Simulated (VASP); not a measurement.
AlC:

```
Al C
1.0
     2.62316    0.00000    0.00000
     0.00000    2.62316    0.00000
     0.00000    0.00000    3.43821
Al C
1 1
Direct
  0.50000 0.50000 0.50000
  0.00000 0.00000 0.00000
```

* Program: VASP 6.6.1
* Task: relaxation of cell and atoms
* Functional: PBE
* Potentials or basis: VASP PAW PBE potentials, release 64 (Al, C)
* Cutoff: 600 eV
* k mesh: 6 × 6 × 6
* Occupations: gaussian, width 0.1 eV
* Spin: no spin polarisation

At the start: pressure -14.4 GPa; volume 11.83 Å³/atom.

How do energy, volume and symmetry change on relaxing?

Over 10 steps the energy falls by 440.2 meV/atom and the volume is 9.75 Å³/atom (-17.6 %); space group P4/mmm (No. 123, to 0.1 Å) before, Pm-3m (No. 221, to 0.1 Å).

The path:
```csv
step,energy change (eV),largest force (eV/Å),pressure (GPa),volume (Å³)
1,0.0000,0.0000,-14.38,23.66
2,-0.8104,0.0000,-3.71,20.00
3,-0.8579,0.0000,0.79,19.42
4,-0.8314,0.0000,12.12,18.27
5,-0.8704,0.0000,5.48,18.88
6,-0.8728,0.0000,3.74,19.07
7,-0.8771,0.0000,-1.90,19.72
8,-0.8803,0.0000,0.37,19.44
9,-0.8803,0.0000,0.43,19.43
10,-0.8804,0.0000,-0.18,19.50
```

Final structure:
```
Al C
1.0
     2.66253    0.00000    0.00000
     0.00000    2.66253    0.00000
     0.00000    0.00000    2.75098
Al C
1 1
Direct
  0.50000 0.50000 0.50000
  0.00000 0.00000 0.00000
```

Caveat: the k points lie up to 0.39 Å⁻¹ apart in the final cell, too coarse for converged energies and pressures of a metal; the volume moved by over 15 % at a fixed basis, so the end points are rough; an odd number of electrons without spin polarisation forces a metal; a magnetic or distorted state may lie lower.

Run time: the PBE cell relaxation behind this (2 atoms in its input) took 33 s of wall time on one MPI rank of Intel Xeon 8481C. Command: `mpirun -np 1 vasp_std > vasp.out`. The host was shared with other jobs.
